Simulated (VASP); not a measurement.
Input of a VASP 6.6.1 run:

File INCAR:

```
SYSTEM = HfTe2
ALGO = Normal
DIPOL = 0.5 0.5 0.500
EDIFF = 1E-6
ENCUT = 400
GGA = PE
GGA_COMPAT = .FALSE.
IDIPOL = 3
ISIF = 2
ISMEAR = 0
IVDW = 12
LASPH = .TRUE.
LCHARG = .TRUE.
LDIPOL = .TRUE.
LELF = .TRUE.
LREAL = .FALSE.
LVACPOTAV = .TRUE.
LVHAR = .TRUE.
LWAVE = .FALSE.
NBANDS = 18
NELM = 120
NELMDL = -8
PREC = Accurate
SIGMA = 0.1
```

File KPOINTS:

```
k-points
0
G
  12 12 1
  0 0 0
```

Contents of POSCAR:

```
HfTe2
1.0
    4.0090000000      0.0000000000      0.0000000000
   -2.0045000000      3.4718958438      0.0000000000
    0.0000000000      0.0000000000     32.0000000000
Hf Te
1 2
Direct
    0.0000000000      0.0000000000      0.5000000000
    0.3333333333      0.6666666667      0.5599843750
    0.6666666667      0.3333333333      0.4400156250
```

Potentials or basis: VASP PAW PBE potentials, release 64 (Hf_pv, Te).

Run with:

```sh
$ cat potpaw_PBE.64/Hf_pv/POTCAR potpaw_PBE.64/Te/POTCAR > POTCAR
$ mpirun -np 1 vasp_std > vasp.out
```

Task: Estimate the largest force.

Result: 1.390 eV/Å.

Task: Predict the band gap on the k mesh.

Result: Zero (bands 11 and 12 overlap by 0.43 eV).

Task: What does it give for the dispersion energy per atom?

Result: -0.280 eV.

Forces on the atoms (eV/Å):
```
Hf   0.000  0.000  0.000
Te   0.000  0.000 -1.390
Te   0.000  0.000  1.390
```

Caveat: spin-orbit coupling is left out, which moves the levels of the heavy elements.

Run time: the PBE+D3(BJ) single point behind this (3 atoms in its input) took 6.1 min of wall time on one MPI rank of Intel Xeon (Emerald Rapids). The host was shared, so the time is rough.
